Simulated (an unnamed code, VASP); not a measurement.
# One calculation of SiCl5, two programs

```
CELL_PARAMETERS angstrom
7.57204 0.00000 0.00000
-3.78602 6.55758 0.00000
0.00000 0.00000 10.51038
ATOMIC_POSITIONS crystal
Si 0.66667 0.33333 0.23466
Si 0.33333 0.66667 0.76534
Cl 0.00000 0.00000 0.09532
Cl 0.00000 0.00000 0.90468
Cl 0.52034 0.47966 0.30034
Cl 0.52034 0.04069 0.30034
Cl 0.95931 0.47966 0.30034
Cl 0.66667 0.33333 0.04128
Cl 0.04069 0.52034 0.69966
Cl 0.47966 0.52034 0.69966
Cl 0.47966 0.95931 0.69966
Cl 0.33333 0.66667 0.95872
```

Alike in both runs: functional PBE; k mesh 6 × 6 × 2; occupations gaussian, width 0.02 eV; no spin polarisation.

The unnamed code relaxed the structure, and its values are those at the end. VASP's run is a single point on that final structure, the one shown.

|  | VASP | unnamed code |
| --- | --- | --- |
| version | VASP 6.6.1 | unnamed code |
| potentials or method | VASP PAW PBE potentials, release 64 (Si, Cl) | scalar-relativistic, plane waves, PAW |
| plane-wave cutoff (eV) | 520 | 420 |
| valence electrons in the cell | 78 | 78 |

|  | VASP | unnamed code | unnamed code less VASP |
| --- | --- | --- | --- |
| gap on the k mesh at the Fermi level (eV) | 2.96 | 2.91 | -0.047 |
| least direct gap on the mesh (eV) | 2.96 | 2.91 | -0.047 |
| pressure (GPa) | -0.2 | 0.0 | +0.16 |
| rms of the force components (eV/Å) | 0.052 | 0.003 | -0.0496 |

Time and hardware:

- unnamed code: 72 s of wall time on 1 thread of an AMD EPYC (Zen 3), started by `dft run input.yaml --threads 1 --pin off --max-ram 2560MiB --backend cpu --events-out ev --progress --plain --runs-dir out`.

Each time is that of a single run on a host shared with other jobs, which can slow it. The unnamed code's time covers its whole relaxation, of 2 steps. The unnamed code was a development build.
